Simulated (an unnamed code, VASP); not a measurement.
**One calculation of WC, two programs**

Contents of INCAR:

```
  PREC = Accurate
  ENCUT = 1300
  EDIFF = 1E-6
  ISMEAR = 0
  SIGMA = 0.15
  LREAL = False
  LASPH = True
  NELM = 120
  ALGO = Normal
  ISIF = 2
  LWAVE = False
  LCHARG = False
  GGA = PS
  NBANDS = 16
  GGA_COMPAT = False
```

KPOINTS

```
Automatic mesh
0
Gamma
  18 18 18
```

POSCAR

```
WC
1.0
    0.0000000000      2.1378669000      2.1926840000
    2.1378669000      0.0000000000      2.1926840000
    2.1378669000      2.1378669000      0.0000000000
W C
1 1
Direct
    0.0000000000      0.0000000000      0.0000000000
    0.5000000000      0.5000000000      0.5000000000
```

Input for the unnamed code:

```yaml
crystal:
  lattice:
    - [0.0, 2.1378669, 2.192684]
    - [2.1378669, 0.0, 2.192684]
    - [2.1378669, 2.1378669, 0.0]
  atoms:
    - { symbol: W, position: [0.0, 0.0, 0.0] }
    - { symbol: C, position: [0.5, 0.5, 0.5] }
basis:
  ecutwfc: 420
kpoints:
  mp_grid: { grid: [18, 18, 18] }
hamiltonian:
  xc: pbesol
scf:
  occupations: { method: gaussian, width: 0.15 }
output:
  forces: true
  stress: true
  eigenvalues: true
```

Change from the starting cell: strain -0.025 along x and y, +0.000 along z, atoms carried along.

Alike in both runs: task single point; functional PBEsol; k mesh 18 × 18 × 18; occupations gaussian, width 0.15 eV; no spin polarisation.

|  | VASP | unnamed code |
| --- | --- | --- |
| version | VASP 6.6.1 | unnamed code |
| potentials or method | VASP PAW PBE potentials, release 64 (W_sv, C_h) | scalar-relativistic, plane waves, PAW |
| plane-wave cutoff (eV) | 1300 | 420 |
| valence electrons in the cell | 18 | 18 |

```csv
,VASP,unnamed code,unnamed code less VASP
gap on the k mesh at the Fermi level (eV),none,none,-
pressure (GPa),11.2,10.0,-1.16
"traceless stress, the component that is largest in VASP (GPa)",-11.87,-11.83,+0.045
```

VASP's potentials were made for PBE, not for PBEsol. A gap of «none» marks a metal or a gap that the smearing closes.

Spin-orbit coupling is off throughout.

Time and hardware:

- unnamed code: 3.5 s of wall time on 1 thread of an AMD EPYC 9R45 (Zen 5), started by `dft run input.yaml --threads 1 --pin off --max-ram 2560MiB --backend cpu --events-out ev --progress --plain --runs-dir out`.

Each run was timed once on a shared host, so it is rough. A time includes anything else that the run computed. The unnamed code was a development build.
